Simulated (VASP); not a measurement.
# BaGaSiCl (P4/mmm) in VASP: notebook, part 2 of 2

VASP 6.6.1. The steps go on from the part before.

## Step 4: Relaxation of cell and atoms, PBE

This run uses another cell than the first one, of 22.94 Å³/atom.

Input file INCAR:

```
SYSTEM = BaGaSiCl
ALGO     = Normal         ! electronic algorithm
EDIFF    = 1E-7           ! SCF threshold, eV
EDIFFG   = -0.08          ! ionic threshold
ENCUT    = 500            ! plane-wave cutoff, eV
GGA      = PE             ! functional
GGA_COMPAT= .False.      
IBRION   = 2              ! ionic algorithm
ISIF     = 3              ! what is computed and relaxed
ISMEAR   = 0              ! smearing method
LASPH    = .True.         ! aspherical terms in the spheres
LCHARG   = .False.        ! write CHGCAR
LREAL    = .False.        ! projectors in reciprocal space
LWAVE    = .False.        ! write WAVECAR
NELM     = 120            ! most SCF steps
NELMIN   = 4            
NSW      = 36             ! ionic steps
PREC     = Accurate       ! precision mode
SIGMA    = 0.15           ! smearing width, eV
```

Input file KPOINTS:

```
k-points
0
Gamma
  4 4 3
  0 0 0
```

Input file POSCAR:

```
BaGaSiCl
1.0
    4.0218637500      0.0000000000      0.0000000000
    0.0000000000      4.0218637500      0.0000000000
    0.0000000000      0.0000000000      5.6732385900
Ba Ga Si Cl
1 1 1 1
Direct
    0.0000000000      0.0000000000      0.0000000000
    0.5000000000      0.5000000000      0.5000000000
    0.0000000000      0.0000000000      0.5000000000
    0.5000000000      0.5000000000      0.0000000000
```

Potentials or basis: VASP PAW PBE potentials, release 64 (Ba_sv, Ga_d, Si, Cl).

Run with:

```bash
cat potpaw_PBE.64/Ba_sv/POTCAR potpaw_PBE.64/Ga_d/POTCAR potpaw_PBE.64/Si/POTCAR potpaw_PBE.64/Cl/POTCAR > POTCAR
mpirun -np 1 vasp_std > vasp.out
```

OUTCAR:

```text
SYSTEM = BaGaSiCl
   EDIFF = 1E-7
   EDIFFG = -0.08
   ENCUT = 500
   GGA = PE
   IBRION = 2
   ISIF = 3
   ISMEAR = 0
   LASPH = .True.
   LREAL = .False.
   NELM = 120
   NELMIN = 4
   NSW = 36
   PREC = Accurate

 ion  position               nearest neighbor table
   1  0.000  0.000  0.000-   3 2.84   3 2.84   4 2.84   4 2.84   4 2.84   4 2.84
   2  0.500  0.500  0.500-   3 2.84   3 2.84   3 2.84   3 2.84
   3  0.000  0.000  0.500-   1 2.84   1 2.84   2 2.84   2 2.84   2 2.84   2 2.84
   4  0.500  0.500  0.000-   1 2.84   1 2.84   1 2.84   1 2.84

  LATTYP: Found a simple tetragonal cell.
 ALAT       =     4.0218637500
 C/A-ratio  =     1.4105993993

  Lattice vectors:

 A1 = (   4.0218637500,   0.0000000000,   0.0000000000)
 A2 = (   0.0000000000,   4.0218637500,   0.0000000000)
 A3 = (   0.0000000000,   0.0000000000,   5.6732385900)

Analysis of symmetry for initial positions (statically):
=====================================================================
 Subroutine PRICEL returns:
 Original cell was already a primitive cell.

 Routine SETGRP: Setting up the symmetry group for a
 simple tetragonal supercell.

 Subroutine GETGRP returns: Found 16 space group operations
 (whereof 16 operations were pure point group operations)
 out of a pool of 16 trial point group operations.

The static configuration has the point symmetry D_4h.

Analysis of symmetry for dynamics (positions and initial velocities):
=====================================================================
 Subroutine PRICEL returns:
 Original cell was already a primitive cell.

 Routine SETGRP: Setting up the symmetry group for a
 simple tetragonal supercell.

 Subroutine GETGRP returns: Found 16 space group operations
 (whereof 16 operations were pure point group operations)
 out of a pool of 16 trial point group operations.

The dynamic configuration has the point symmetry D_4h.

 Subroutine INISYM returns: Found 16 space group operations
 (whereof 16 operations are pure point group operations),
 and found     1 'primitive' translations

----------------------------------------------------------------------------------------

                                     Primitive cell

[... 87 lines left out ...]
   ISIF   =      3    stress and relaxation
   ISYM   =      2    0-nonsym 1-usesym 2-fastsym
   POTIM  = 0.5000    time-step for ionic-motion
   TEBEG  =    0.0;   TEEND  =   0.0 temperature during run
   PSTRESS=    0.0 pullay stress
   NELECT =      34.0000    total number of electrons
   NUPDOWN=      -1.0000    fix difference up-down
   EMIN   =  10.00;   EMAX   =-10.00  energy-range for DOS
   EFERMI =   0.00;   METHOD = LEGACY
   ISMEAR =     0;   SIGMA  =   0.15  broadening in eV -4-tet -1-fermi 0-gaus
   EFERMI_NEDOS =   21; number of points for ismear=-14 and -15
   IALGO  =     38    algorithm
   IMIX   =      4    mixing-type and parameters
     AMIX     =   0.40;   BMIX     =  1.00
     AMIX_MAG =   1.60;   BMIX_MAG =  1.00
  volume/ion in A,a.u.               =      22.94       154.82
  Fermi-wavevector in a.u.,A,eV,Ry     =   1.175816  2.221969 18.810630  1.382542
  Thomas-Fermi vector in A             =   2.312190
   LORBIT       =      0    0 simple, 1 ext, 2 COOP (PROOUT), +10 PAW based schemes
   GGA     = PE    functional components
   LHFCALC =     F    Hartree Fock is set to
   AEXX    =    0.0000 exact exchange contribution
   IVDW    =     0    specifies the selected vdW correction
   LEPSILON=     F    determine dielectric tensor
   LRPA    =     F    only Hartree local field effects (RPA)
 conjugate gradient relaxation of ions
 non-spin polarized calculation
 Gauss-broadening in eV      SIGMA  =   0.15
  energy-cutoff  :      500.00
  volume of cell :       91.77
 maximum number of plane-waves:      2373
 NGX is ok and might be reduce to    30

--------------------------------------- Ionic step        1  -------------------------------------------

 number of electron      34.0000011 magnetization

 Free energy of the ion-electron system (eV)
  ---------------------------------------------------
  ext. energy  EPLUGINS =         0.00000000
  ---------------------------------------------------
  free energy    TOTEN  =       -13.39618375 eV

  energy without entropy =      -13.39128445  energy(sigma->0) =      -13.39373410

 E-fermi :   5.6932     XC(G=0):  -9.8933

 val. band max:        5.6771445196   @ k =   0.5000   0.5000   0.0000
 cond. band min:       5.9973951868   @ k =   0.0000   0.0000   0.0000
 fundamental gap:      0.3202506673
 Fermi energy:         5.6932189983

 k-point     1 :       0.0000    0.0000    0.0000
  band No.  band energies     occupation
      1     -22.5665      2.00000
      2     -12.2545      2.00000
      3      -9.4990      2.00000
      4      -9.4632      2.00000
      5      -9.4632      2.00000
      6      -9.3645      2.00000
[... 466 lines left out ...]
--------------------------------------- Ionic step        6  -------------------------------------------

 number of electron      33.9999963 magnetization

 Free energy of the ion-electron system (eV)
  ---------------------------------------------------
  ext. energy  EPLUGINS =         0.00000000
  ---------------------------------------------------
  free energy    TOTEN  =       -14.46542145 eV

  energy without entropy =      -14.44408723  energy(sigma->0) =      -14.45475434

 E-fermi :   3.5621     XC(G=0):  -8.7565

 val. band max:        3.5208625421   @ k =   0.5000   0.0000   0.0000
 cond. band min:       3.6146412857   @ k =   0.2500   0.0000   0.3333
 fundamental gap:      0.0937787436
 Fermi energy:         3.5620566960

 k-point     1 :       0.0000    0.0000    0.0000
  band No.  band energies     occupation
      1     -24.9320      2.00000
      2     -13.6647      2.00000
      3     -11.3867      2.00000
      4     -11.3425      2.00000
      5     -11.3425      2.00000
      6     -11.2706      2.00000
[... 308 lines left out ...]
  FREE ENERGIE OF THE ION-ELECTRON SYSTEM (eV)
  ---------------------------------------------------
  free  energy   TOTEN  =       -14.4654214491 eV

  energy  without entropy=      -14.4440872302  energy(sigma->0) =      -14.45475434

 reached required accuracy - stopping structural energy minimisation
```

CONTCAR:

```text
BaGaSiCl
   1.00000000000000
     4.1753679107741162    0.0000000000000000    0.0000000000000000
     0.0000000000000000    4.1753679107741162    0.0000000000000000
    -0.0000000000000000    0.0000000000000000    6.8131773419509667
  Ba              Ga              Si              Cl
     1     1     1     1
Direct
     0.0000000000000000    0.0000000000000000    0.0000000000000000
     0.5000000000000000    0.5000000000000000    0.5000000000000000
     0.0000000000000000    0.0000000000000000    0.5000000000000000
     0.5000000000000000    0.5000000000000000    0.0000000000000000

  0.00000000E+00  0.00000000E+00  0.00000000E+00
  0.00000000E+00  0.00000000E+00  0.00000000E+00
  0.00000000E+00  0.00000000E+00  0.00000000E+00
  0.00000000E+00  0.00000000E+00  0.00000000E+00
```

It took 2.2 min on 1 thread of Intel Xeon (Emerald Rapids), shared host; peak memory 0.21 GiB.

What came out:

| Property | Result |
| --- | --- |
| Free energy | -14.4654 eV |
| Relaxed volume | 29.69 Å³/atom |
| Relaxed cell | a = 4.175 Å, b = 4.175 Å, c = 6.813 Å, α = 90.00°, β = 90.00°, γ = 90.00° |
| Space group after relaxing (to 0.1 Å) | P4/mmm (No. 123) |
| Energy gained by relaxing | 267.3 meV/atom |
| Ionic steps | 6 |
| Pressure after relaxing | 0.4 GPa |
| Band gap on the k mesh | zero (bands 17 and 18 overlap by 1.85 eV) |

Stress tensor (GPa, compression positive):
```
0.40 0.00 0.00
0.00 0.40 0.00
0.00 0.00 0.30
```

The path:
| step | energy change (eV) | largest force (eV/Å) | pressure (GPa) | volume (Å³) |
| --- | --- | --- | --- | --- |
| 1 | 0.0000 | 0.0000 | 12.65 | 91.77 |
| 2 | -0.9733 | 0.0000 | 0.00 | 117.84 |
| 3 | -0.9735 | 0.0000 | -1.24 | 123.44 |
| 4 | -0.9791 | 0.0000 | -0.73 | 120.98 |
| 5 | -1.0499 | 0.0000 | -0.26 | 119.87 |
| 6 | -1.0692 | 0.0000 | 0.37 | 118.78 |

Final structure:
```cif
data_structure
_symmetry_space_group_name_H-M 'P 1'
_symmetry_Int_Tables_number 1
_cell_length_a 4.1754
_cell_length_b 4.1754
_cell_length_c 6.8132
_cell_angle_alpha 90.000
_cell_angle_beta 90.000
_cell_angle_gamma 90.000
_cell_volume 118.78
loop_
_atom_site_label
_atom_site_type_symbol
_atom_site_fract_x
_atom_site_fract_y
_atom_site_fract_z
_atom_site_occupancy
Ba1 Ba 0.00000 0.00000 0.00000 1
Ga1 Ga 0.50000 0.50000 0.50000 1
Si1 Si 0.00000 0.00000 0.50000 1
Cl1 Cl 0.50000 0.50000 0.00000 1
```

Caveat: the k points lie up to 0.38 Å⁻¹ apart in the final cell, too coarse for converged energies and pressures of a metal; the volume moved by over 15 % at a fixed basis, so the end points are rough; spin-orbit coupling is left out, which moves the levels of the heavy elements.

## Step 5: The runs side by side

```csv
cell,k mesh,gap on the mesh (eV),pressure (GPa),relaxed volume (Å³/atom)
"relaxed from a = 4.825, b = 4.825, c = 4.875 Å, 4 atoms, atomic positions A",3 × 3 × 3,none,0.2,33.18
"relaxed from a = 4.116, b = 4.116, c = 6.223 Å, 4 atoms, atomic positions B",4 × 4 × 3,none,-0.1,30.13
"relaxed from a = 4.022, b = 4.022, c = 5.673 Å, 4 atoms, atomic positions B",4 × 4 × 3,none,0.4,29.69
```

Alike in all rows: task relaxation of cell and atoms; level PBE; potentials or basis VASP PAW PBE potentials, release 64 (Ba_sv, Ga_d, Si, Cl); no spin polarisation; cutoff (eV) 500; smearing gaussian 0.15 eV.

Caveats: all runs use coarse meshes; spin-orbit coupling is left out, which moves the levels of the heavy elements; the volume moved by over 15 % at a fixed basis, so the end points are rough (at least some runs).

Total energies depend on the potentials used, so only differences within one code and one set of settings carry meaning.

The gap in the log of VASP goes by the Fermi energy; the results here count the filled bands.